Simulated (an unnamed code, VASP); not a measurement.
ZnO in VASP and in the unnamed code

Contents of INCAR:

```
SYSTEM = ZnO
ALGO     = Normal         ! electronic algorithm
EDIFF    = 1E-6           ! SCF threshold, eV
ENCUT    = 600            ! plane-wave cutoff, eV
GGA_COMPAT= .FALSE.      
ISIF     = 2              ! what is computed and relaxed
ISMEAR   = 0              ! smearing method
LASPH    = .TRUE.         ! aspherical terms in the spheres
LCHARG   = .FALSE.        ! write CHGCAR
LREAL    = .FALSE.        ! projectors in reciprocal space
LWAVE    = .FALSE.        ! write WAVECAR
NBANDS   = 46             ! bands
NELM     = 120            ! most SCF steps
PREC     = Accurate       ! precision mode
SIGMA    = 0.1            ! smearing width, eV
```

File KPOINTS:

```
k-points
0
G
  4 4 6
  0 0 0
```

Contents of POSCAR:

```
ZnO
1.0
    5.5175700700      0.0000000000      0.0000000000
    0.0000000000      5.5175700700      0.0000000000
    0.0000000000      0.0000000000      3.2587787700
Zn O
4 4
Direct
    0.1819728400      0.1819728400      0.5000000000
    0.8180271600      0.8180271600      0.5000000000
    0.6819728400      0.3180271600      0.0000000000
    0.3180271600      0.6819728400      0.0000000000
    0.8172472300      0.1827527700      0.5000000000
    0.1827527700      0.8172472300      0.5000000000
    0.6827527700      0.6827527700      0.0000000000
    0.3172472300      0.3172472300      0.0000000000
```

Input for the unnamed code:

```yaml
crystal:
  lattice:
    - [5.51757007, 0.0, 0.0]
    - [0.0, 5.51757007, 0.0]
    - [0.0, 0.0, 3.25877877]
  atoms:
    - { symbol: Zn, position: [0.18197284, 0.18197284, 0.5] }
    - { symbol: Zn, position: [0.81802716, 0.81802716, 0.5] }
    - { symbol: Zn, position: [0.68197284, 0.31802716, 0.0] }
    - { symbol: Zn, position: [0.31802716, 0.68197284, 0.0] }
    - { symbol: O, position: [0.81724723, 0.18275277, 0.5] }
    - { symbol: O, position: [0.18275277, 0.81724723, 0.5] }
    - { symbol: O, position: [0.68275277, 0.68275277, 0.0] }
    - { symbol: O, position: [0.31724723, 0.31724723, 0.0] }
basis:
  ecutwfc: 420
kpoints:
  mp_grid: { grid: [4, 4, 6] }
hamiltonian:
  xc: lda
  pseudopotentials: { kind: paw, paw: { folder: soft_1 } }
scf:
  occupations: { method: gaussian, width: 0.1 }
output:
  forces: true
  stress: true
  eigenvalues: true
```

Alike in both runs: task single point; functional LDA; k mesh 4 × 4 × 6; occupations gaussian, width 0.1 eV; no spin polarisation.

|  | VASP | unnamed code |
| --- | --- | --- |
| version | VASP 6.6.1 | unnamed code |
| potentials or method | VASP PAW LDA potentials, release 64 (Zn, O) | scalar-relativistic, plane waves, PAW |
| plane-wave cutoff (eV) | 600 | 420 |
| valence electrons in the cell | 72 | 72 |

The unnamed code gave:

| Property | Result |
| --- | --- |
| gap on the k mesh at the Fermi level (eV) | 0.73 |
| least direct gap on the mesh (eV) | 0.73 |
| pressure (GPa) | -6.3 |
| traceless stress, the component that is largest in VASP (GPa) | -0.86 |
| rms of the force components (eV/Å) | 0.023 |

Q: Which values does VASP return?

A: gap on the k mesh at the Fermi level (eV): 0.75; least direct gap on the mesh (eV): 0.75; pressure (GPa): -5.6; traceless stress, the component that is largest in VASP (GPa): -0.70; rms of the force components (eV/Å): 0.022.

The unnamed code warns that its potentials were made for another functional, while VASP's fit it. LDA's correlation is that of Perdew and Zunger in VASP and of Perdew and Wang (1992) in the unnamed code. Atom by atom the forces differ by 0.001 eV/Å (rms over components).

Cost of the runs:

- unnamed code: 1.1 s of wall time on 4 threads of an Intel Xeon 6975P-C (Granite Rapids), started by `dft run input.yaml --threads 4 --pin off --max-ram 12288MiB --backend cpu --events-out ev --progress --plain --runs-dir out`.

Each run was timed once on a shared host, so it is rough. A run may also have computed things that aren't shown. The unnamed code was a development build. These times show the scale of the cost.
